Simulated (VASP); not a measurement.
HfWS5, 7 atoms in the cell. Symmetry: P4/mmm, No. 123, tetragonal system. The conventional cell has a = 4.360 Å, b = 4.360 Å, c = 6.174 Å, α = 90.00°, β = 90.00°, γ = 90.00°. Hf (site symmetry 4/mmm) has 12 S at 2.78 to 3.08 Å within 3.7 Å. W (site symmetry 4/mmm) has 10 S at 2.57 to 3.09 Å within 3.4 Å. Within 3.4 Å of S (site symmetry 2mm) lie 2 W at 2.57 Å and 7 S at 2.72 to 3.08 Å and 2 Hf at 2.78 Å. S (site symmetry 4/mmm) has 8 S at 2.78 Å and 4 Hf at 3.08 Å and 2 W at 3.09 Å within 3.7 Å. 

```yaml
Program: VASP 6.6.1
Task: single point
Functional: PBE
Potentials_or_basis: VASP PAW PBE potentials, release 64 (Hf_pv, W_sv, S)
Cutoff: 500 eV
k_mesh: 8 × 8 × 6
Occupations: gaussian, width 0.1 eV
Spin: collinear spin, ferromagnetic start
Starting_moments: "[0.0, 0.4, 0.0, 0.0, 0.0, 0.0, 0.0] μB"
Dipole_correction: no
Further_INCAR_settings: ALGO = Normal; EDIFF = 1e-06; NBANDS = 40
```

Potentials or basis: VASP PAW PBE potentials, release 64 (Hf_pv, W_sv, S).

Run with:

```bash
$ cat potpaw_PBE.64/Hf_pv/POTCAR potpaw_PBE.64/W_sv/POTCAR potpaw_PBE.64/S/POTCAR > POTCAR
$ mpirun -np 1 vasp_std > vasp.out
```

Hardware: 1 thread of Intel Xeon 8259CL, on a shared host.

Question: Estimate the wall time of this run.

Answer: It took 15 min on 1 thread of Intel Xeon 8259CL, on a shared host, peak memory 0.53 GiB. Counts: scf iterations 22, k points 60.
